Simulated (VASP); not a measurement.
TiTe2:

```
CELL_PARAMETERS angstrom
3.79083 0.00000 0.00000
-1.89542 3.28296 0.00000
0.00000 0.00000 6.55416
ATOMIC_POSITIONS crystal
Ti 0.00000 0.00000 0.00000
Te 0.33333 0.66667 0.25782
Te 0.66667 0.33333 0.74218
```

Base run:

| Property | Result |
| --- | --- |
| Program | VASP 6.6.1 |
| Functional | PBE |
| Potentials or basis | VASP PAW PBE potentials, release 64 (Ti_sv, Te) |
| Cutoff | 500 eV |
| k mesh | 6 × 6 × 4 |
| Occupations | fermi-dirac, width 0.02 eV |
| Spin | no spin polarisation |

Its results: band gap on the k mesh zero (bands 12 and 13 overlap by 0.62 eV); pressure 0.7 GPa; largest force 0.128 eV/Å.

Q: After a change of settings the same cell gave: band gap on the k mesh zero (bands 12 and 13 overlap by 0.62 eV); pressure -2.1 GPa; largest force 0.135 eV/Å. Which change was it?
A. k mesh from 6 × 6 × 4 to 3 × 3 × 3; further incar settings from ALGO = Normal; EDIFF = 1e-06; NBANDS = 19; ISYM = 0 to ALGO = Normal; EDIFF = 1e-06; NBANDS = 19
B. further incar settings from ALGO = Normal; EDIFF = 1e-06; NBANDS = 19; ISYM = 0 to ALGO = Normal; EDIFF = 1e-06; NBANDS = 19; dispersion from none to D3(BJ)
C. occupations from fermi-dirac, width 0.02 eV to methfessel-paxton, width 0.2 eV; further incar settings from ALGO = Normal; EDIFF = 1e-06; NBANDS = 19; ISYM = 0 to ALGO = Normal; EDIFF = 1e-06; NBANDS = 19

A: B.

Caveats: spin-orbit coupling is left out, which moves the levels of the heavy elements; this functional lacks dispersion, which binds layers or chains, so the pressure and a relaxed spacing across them are unreliable (at least some runs).

Wall times with 3 atoms in the input: PBE+D3(BJ) single point, 31 s; PBE single point (3 runs), 12 to 87 s each. They ran on one MPI rank of Intel Xeon (Emerald Rapids) or Intel Xeon 8481C. Launch command: `mpirun -np 1 vasp_std > vasp.out`. This isn't a like-for-like benchmark. The hosts were shared with other jobs.
